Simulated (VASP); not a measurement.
Input of a VASP 6.6.1 run:

File POSCAR:

```
PbSe
1.0
    0.0000000000      3.1009263293      3.1009263293
    3.1009263293      0.0000000000      3.1009263293
    3.1009263293      3.1009263293      0.0000000000
Pb Se
1 1
Direct
    0.0000000000      0.0000000000      0.0000000000
    0.5000000000      0.5000000000      0.5000000000
```

INCAR.step1

```
  PREC = Accurate
  ENCUT = 520
  EDIFF = 1E-5
  ISMEAR = -1
  SIGMA = 0.05
  LREAL = False
  LASPH = True
  NELM = 80
  ALGO = Normal
  ISIF = 2
  LWAVE = True
  NBANDS = 17
  GGA = PE
```

The input INCAR.step2:

```
  PREC = Accurate
  ENCUT = 520
  EDIFF = 1E-6
  ISMEAR = -1
  SIGMA = 0.05
  LREAL = False
  LASPH = True
  NELM = 80
  ALGO = Normal
  ISIF = 2
  LWAVE = False
  LCHARG = True
  GGA = B5
  LHFCALC = True
  AEXX = 0.2
  AGGAX = 0.72
  AGGAC = 0.81
  ALDAC = 0.19
  PRECFOCK = Normal
  LELF = True
  LVHAR = True
  NBANDS = 17
  ISTART = 1
```

The input KPOINTS:

```
Automatic mesh
0
Gamma
  4 4 4
```

Potentials or basis: VASP PAW PBE potentials, release 64 (Pb_d, Se).

Command:

```sh
$ cat potpaw_PBE.64/Pb_d/POTCAR potpaw_PBE.64/Se/POTCAR > POTCAR
$ cp INCAR.step1 INCAR
$ mpirun -np 1 vasp_std > vasp.out
$ cp INCAR.step2 INCAR
$ mpirun -np 1 vasp_std > vasp.out
```

Problem. What does it give for the band gap on the k mesh?

Solution. 1.38 eV.

Problem. What does it give for the pressure?

Solution. 2.3 GPa.

Caveat: the k points lie up to 0.44 Å⁻¹ apart; the PAW data sets were made with another functional, which shifts forces and pressure a little; spin-orbit coupling is left out, which moves the levels of the heavy elements. A k mesh can miss the band edges.

Run time: the B3LYP5 single point behind this (2 atoms in its input) took 28 min of wall time on one MPI rank of AMD EPYC 7R43 (Zen 3). The host was shared with other jobs.
